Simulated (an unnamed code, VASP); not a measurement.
# One calculation of NiO, two programs

POSCAR

```
NiO
1.0
    4.1826200000      2.0913100000      2.0913100000
    2.0913100000      4.1826200000      2.0913100000
    2.0913100000      2.0913100000      4.1826200000
Ni O
2 2
Direct
    0.0000000000      0.0000000000      0.0000000000
    0.5000000000      0.5000000000      0.5000000000
    0.2500000000      0.2500000000      0.2500000000
    0.7500000000      0.7500000000      0.7500000000
```

File INCAR.step1:

```
SYSTEM = NiO
ALGO     = Normal         ! electronic algorithm
EDIFF    = 1E-5           ! SCF threshold, eV
ENCUT    = 660            ! plane-wave cutoff, eV
GGA      = PE             ! functional
GGA_COMPAT= .False.      
ISMEAR   = 0              ! smearing method
ISPIN    = 2              ! spin polarisation
LASPH    = .True.         ! aspherical terms in the spheres
LCHARG   = .False.        ! write CHGCAR
LMAXMIX  = 4              ! l up to which the mixer works
LREAL    = .False.        ! projectors in reciprocal space
LWAVE    = .True.         ! write WAVECAR
MAGMOM   = 2 2 0 0        ! initial moments
NBANDS   = 28             ! bands
NELM     = 200            ! most SCF steps
PREC     = Accurate       ! precision mode
SIGMA    = 0.02           ! smearing width, eV
```

Contents of INCAR.step2:

```
SYSTEM = NiO
ALGO     = Normal         ! electronic algorithm
EDIFF    = 1E-6           ! SCF threshold, eV
ENCUT    = 660            ! plane-wave cutoff, eV
GGA_COMPAT= .False.      
ISIF     = 2              ! what is computed and relaxed
ISMEAR   = 0              ! smearing method
ISPIN    = 2              ! spin polarisation
ISTART   = 1            
LASPH    = .True.         ! aspherical terms in the spheres
LCHARG   = .False.        ! write CHGCAR
LMAXMIX  = 4              ! l up to which the mixer works
LMIXTAU  = .True.       
LORBIT   = 11             ! projections on sites
LREAL    = .False.        ! projectors in reciprocal space
LWAVE    = .False.        ! write WAVECAR
MAGMOM   = 2 2 0 0        ! initial moments
METAGGA  = R2SCAN         ! meta-GGA
NBANDS   = 28             ! bands
NELM     = 200            ! most SCF steps
PREC     = Accurate       ! precision mode
SIGMA    = 0.02           ! smearing width, eV
```

The input KPOINTS:

```
k-points
0
Gamma
  7 7 7
  0 0 0
```

Input for the unnamed code:

```yaml
crystal:
  lattice:
    - [4.18262, 2.09131, 2.09131]
    - [2.09131, 4.18262, 2.09131]
    - [2.09131, 2.09131, 4.18262]
  atoms:
    - { symbol: Ni, position: [0.0, 0.0, 0.0], spin: 2.0 }
    - { symbol: Ni, position: [0.5, 0.5, 0.5], spin: 2.0 }
    - { symbol: O, position: [0.25, 0.25, 0.25] }
    - { symbol: O, position: [0.75, 0.75, 0.75] }
magnetization:
  spin_polarized: true
hamiltonian:
  xc: r2scan
  pseudopotentials: { kind: paw }
basis:
  ecutwfc: 500
kpoints:
  mp_grid: { grid: [7, 7, 7] }
scf:
  occupations: { method: gaussian, width: 0.02 }
  lower_state_search: "off"
  algorithm: density_mixing
  mixing: { spin_hold: "off" }
output:
  forces: true
  stress: true
```

Alike in both runs: task single point; functional r2SCAN; k mesh 7 × 7 × 7; occupations gaussian, width 0.02 eV; collinear spin.

```csv
,VASP,unnamed code
version,VASP 6.6.1,unnamed code
potentials or method,"VASP PAW PBE potentials, release 64 (Ni, O)","PAW, plane waves, scalar-relativistic"
plane-wave cutoff (eV),660,500
valence electrons in the cell,32,48
```

The unnamed code gave:

* pressure (GPa): 0.9
* net moment per atom (μB): 1.00
* size of the moment on the site where the two differ most (μB): 1.67

What did VASP give for the same quantities?

Pressure (GPa): 0.6; net moment per atom (μB): 1.00; size of the moment on the site where the two differ most (μB): 1.69.

VASP's potentials were made for PBE, not for r2SCAN. Site moments also hang on the region over which each program counts them. The functional is the same, so the differences come from potentials, cutoffs and numerics. VASP's potentials hold 32 valence electrons a cell and the unnamed code's 48, so a difference there can come from the potentials and not from the codes. The unnamed code's warnings: stability check not made.

How long it took:

|  | unnamed code | VASP |
| --- | --- | --- |
| wall time | 24 s | not given |
| run on | 2 threads | 1 core |
| processor | AMD EPYC (Zen 3) | virtual AMD Turin |
| launch command | `dft run input.yaml --threads 2 --pin off --max-ram 5120MiB --backend cpu --events-out ev --progress --plain --runs-dir out` | `mpirun -np 1 vasp_std > vasp.out` |

Each run was timed once on a host shared with other jobs, which can slow it. A run may also have computed things that aren't shown. The unnamed code was a development build.
